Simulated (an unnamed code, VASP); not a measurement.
# Li2ScAgC6N6: VASP beside the unnamed code

```
Li Sc Ag C N
1.0
     0.00000    5.91536    5.91536
     5.91536    0.00000    5.91536
     5.91536    5.91536    0.00000
Li Sc Ag C N
2 1 1 6 6
Direct
  0.25000 0.25000 0.25000
  0.75000 0.75000 0.75000
  0.00000 0.00000 0.00000
  0.50000 0.50000 0.50000
  0.80584 0.19416 0.19416
  0.19416 0.80584 0.19416
  0.19416 0.19416 0.80584
  0.19416 0.80584 0.80584
  0.80584 0.19416 0.80584
  0.80584 0.80584 0.19416
  0.70690 0.29310 0.29310
  0.29310 0.70690 0.29310
  0.29310 0.29310 0.70690
  0.29310 0.70690 0.70690
  0.70690 0.29310 0.70690
  0.70690 0.70690 0.29310
```

Alike in both runs: functional PBE; k mesh 4 × 4 × 4; occupations gaussian, width 0.1 eV; no spin polarisation.

The unnamed code relaxed the structure, and its values are those at the end. VASP's run is a single point on that final structure, the one shown.

|  | VASP | unnamed code |
| --- | --- | --- |
| version | VASP 6.6.1 | unnamed code |
| potentials or method | VASP PAW PBE potentials, release 64 (Li_sv, Sc_sv, Ag, C, N) | scalar-relativistic, plane waves, PAW |
| plane-wave cutoff (eV) | 520 | 420 |
| valence electrons in the cell | 82 | 90 |

|  | VASP | unnamed code | unnamed code less VASP |
| --- | --- | --- | --- |
| gap on the k mesh at the Fermi level (eV) | 1.43 | 1.45 | +0.023 |
| least direct gap on the mesh (eV) | 1.43 | 1.45 | +0.023 |
| rms of the force components (eV/Å) | 0.205 | 0.007 | -0.1982 |

One of these differences is far larger than is usual between the two programs; its cause wasn't traced. With one functional, cell and mesh, what is left measures potentials, basis and numerics. VASP's potentials hold 82 valence electrons a cell and the unnamed code's 90, so a difference there can come from the potentials and not from the codes.

Noted on VASP's run: the cutoff is under 1.25 times that of the potentials, so the pressure is a little rough; the standard files for N, O and F lose accuracy on very short bonds.

Cost of the runs:

- unnamed code: 43 s of wall time on 1 thread of an AMD EPYC 9R45 (Zen 5), started by `dft run input.yaml --threads 1 --pin off --max-ram 2560MiB --backend cpu --events-out ev --progress --plain --runs-dir out`.

Each time is that of a single run on a host shared with other jobs, which can slow it. The unnamed code's time covers its whole relaxation, of 8 steps. The unnamed code was a development build. These times show the scale of the cost.
